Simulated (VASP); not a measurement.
Write the native input for VASP 6.6.1 that does the following.

- Task: single point
- Functional: PBE
- Potentials or basis: VASP PAW PBE potentials, release 64 (In_d, Pt)
- Cutoff: 400 eV
- k mesh: 5 × 5 × 1
- Occupations: gaussian, width 0.1 eV
- Spin: no spin polarisation
- Hubbard terms: Pt d U = 5.0 eV
- Dipole correction: yes
- Further INCAR settings: ALGO = Normal; EDIFF = 1e-06; NBANDS = 70; NELMDL = -8

The structure of In3Pt2 lies in POSCAR:

```
In3Pt2
1.0
    4.5722574068      0.0000000000      0.0000000000
   -2.2861287034      3.9596910669      0.0000000000
    0.0000000000      0.0000000000     24.4762056313
In Pt
6 4
Direct
    0.3333333300      0.6666666600      0.3064200437
    0.0000000000      0.0000000000      0.3860857722
    0.6666666700      0.3333333400      0.4657515006
    0.3333333300      0.6666666600      0.5342484994
    0.0000000000      0.0000000000      0.6139142278
    0.6666666700      0.3333333400      0.6935799563
    0.6666666700      0.3333333400      0.3489885467
    0.3333333300      0.6666666600      0.4231829976
    0.6666666700      0.3333333400      0.5768170024
    0.3333333300      0.6666666600      0.6510114533
```

One way to write it, as run:

INCAR

```
ALGO = Normal
DIPOL = 0.5 0.5 0.500
EDIFF = 1E-6
ENCUT = 400
GGA = PE
GGA_COMPAT = F
IDIPOL = 3
ISIF = 2
ISMEAR = 0
LASPH = T
LCHARG = F
LDAU = T
LDAUJ = 0 0
LDAUL = -1 2
LDAUPRINT = 1
LDAUTYPE = 2
LDAUU = 0 5
LDIPOL = T
LMAXMIX = 4
LREAL = F
LWAVE = F
NBANDS = 70
NELM = 200
NELMDL = -8
PREC = Accurate
SIGMA = 0.1
```

KPOINTS

```
k-points
0
Gamma
  5 5 1
```

Potentials or basis: VASP PAW PBE potentials, release 64 (In_d, Pt).

Command:

```console
$ cat potpaw_PBE.64/In_d/POTCAR potpaw_PBE.64/Pt/POTCAR > POTCAR
$ mpirun -np 1 vasp_std > vasp.out
```

It gave:

```json
{
  "Largest force": "0.528 eV/Å",
  "Band gap on the k mesh": "zero (bands 59 and 60 overlap by 2.57 eV)"
}
```

Caveat: spin-orbit coupling is left out, which moves the levels of the heavy elements; U without spin polarisation on a metal has little footing; the U is typed as a test and isn't derived for this compound.

It took 4.4 min on 1 thread of Oxide Virtual Turin-like Processor (shared host), peak memory 0.35 GiB.
